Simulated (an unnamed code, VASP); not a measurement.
## One calculation of Bi2Se3, two programs

```xyz
5
Lattice="2.0937 1.2088 10.4340 -2.0937 1.2088 10.4340 0.0000 -2.4175 10.4340" Properties=species:S:1:pos:R:3 pbc="T T T"
Bi    0.0000    0.0000   12.3829
Bi    0.0000    0.0000   18.9192
Se    0.0000    0.0000    0.0000
Se    0.0000    0.0000    6.9187
Se    0.0000    0.0000   24.3834
```

Alike in both runs: functional PBE; k mesh 6 × 6 × 6; occupations gaussian, width 0.02 eV; no spin polarisation.

The unnamed code relaxed the structure, and its values are those at the end. VASP's run is a single point on that final structure, the one shown.

```csv
,VASP,unnamed code
version,VASP 6.6.1,unnamed code
potentials or method,"VASP PAW PBE potentials, release 64 (Bi_d, Se)","scalar-relativistic, plane waves, PAW"
plane-wave cutoff (eV),520,420
valence electrons in the cell,48,78
```

The unnamed code gave:

```
gap on the k mesh at the Fermi level (eV) : 0.69
least direct gap on the mesh (eV)         : 0.71
pressure (GPa)                            : 0.0
rms of the force components (eV/Å)        : 0.000
```

Task: Which values does VASP return?

Result: gap on the k mesh at the Fermi level (eV): 0.69; least direct gap on the mesh (eV): 0.71; pressure (GPa): 0.0; rms of the force components (eV/Å): 0.005.

VASP's potentials hold 48 valence electrons a cell and the unnamed code's 78, so a difference there can come from the potentials and not from the codes.

Spin-orbit coupling is off throughout.

How long it took:

- unnamed code: 42 s of wall time on 2 threads of an Arm Neoverse V1, started by `dft run input.yaml --threads 2 --pin off --max-ram 6144MiB --backend cpu --events-out ev --progress --plain --runs-dir out`.

Each run was timed once on a host shared with other jobs, which can slow it. The unnamed code's time covers its whole relaxation, of 4 steps. The unnamed code was a development build.
